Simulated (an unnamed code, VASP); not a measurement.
Si3Cl: VASP beside the unnamed code

```
Si Cl
1.0
     7.73527    0.00000    0.00000
     0.00000    3.86763    0.00000
     0.00000    0.00000   24.70588
Si Cl
12 4
Direct
  0.90857 0.00000 0.36726
  0.59143 0.00000 0.36726
  0.50801 0.50000 0.41631
  0.99199 0.50000 0.41631
  0.25000 0.50000 0.47080
  0.75000 0.50000 0.47367
  0.75000 0.00000 0.52633
  0.25000 0.00000 0.52920
  0.50801 0.00000 0.58369
  0.99199 0.00000 0.58369
  0.90857 0.50000 0.63274
  0.59143 0.50000 0.63274
  0.99546 0.50000 0.71214
  0.50454 0.50000 0.71214
  0.99546 0.00000 0.28786
  0.50454 0.00000 0.28786
```

Alike in both runs: functional PBE; k mesh 4 × 8 × 1; occupations gaussian, width 0.03 eV; no spin polarisation.

The unnamed code relaxed the structure, and its values are those at the end. VASP's run is a single point on that final structure, the one shown.

|  | VASP | unnamed code |
| --- | --- | --- |
| version | VASP 6.6.1 | unnamed code |
| potentials or method | VASP PAW PBE potentials, release 64 (Si, Cl) | scalar-relativistic, plane waves, PAW |
| plane-wave cutoff (eV) | 400 | 420 |
| valence electrons in the cell | 76 | 76 |

The unnamed code gave:

* gap on the k mesh at the Fermi level (eV): 0.93
* least direct gap on the mesh (eV): 1.10
* rms of the force components (eV/Å): 0.003

**Question.** What did VASP give for the same quantities?

**Answer.** gap on the k mesh at the Fermi level (eV): 0.93; least direct gap on the mesh (eV): 1.10; rms of the force components (eV/Å): 0.018.

The unnamed code's warnings: xc potential rough in thin density.

Cost of the runs:

|  | VASP | unnamed code |
| --- | --- | --- |
| wall time | not given | 62 s |
| run on | 1 core | 4 threads |
| processor | virtual AMD Turin | Intel Xeon Platinum 8488C (Sapphire Rapids) |
| launch command | `mpirun -np 1 vasp_std > vasp.out` | `dft run input.yaml --threads 4 --pin off --max-ram 10240MiB --backend cpu --events-out ev --progress --plain --runs-dir out` |

Each time is that of a single run on a host shared with other jobs, which can slow it. The unnamed code's time covers its whole relaxation, of 5 steps. The unnamed code was a development build. These times show the scale of the cost.
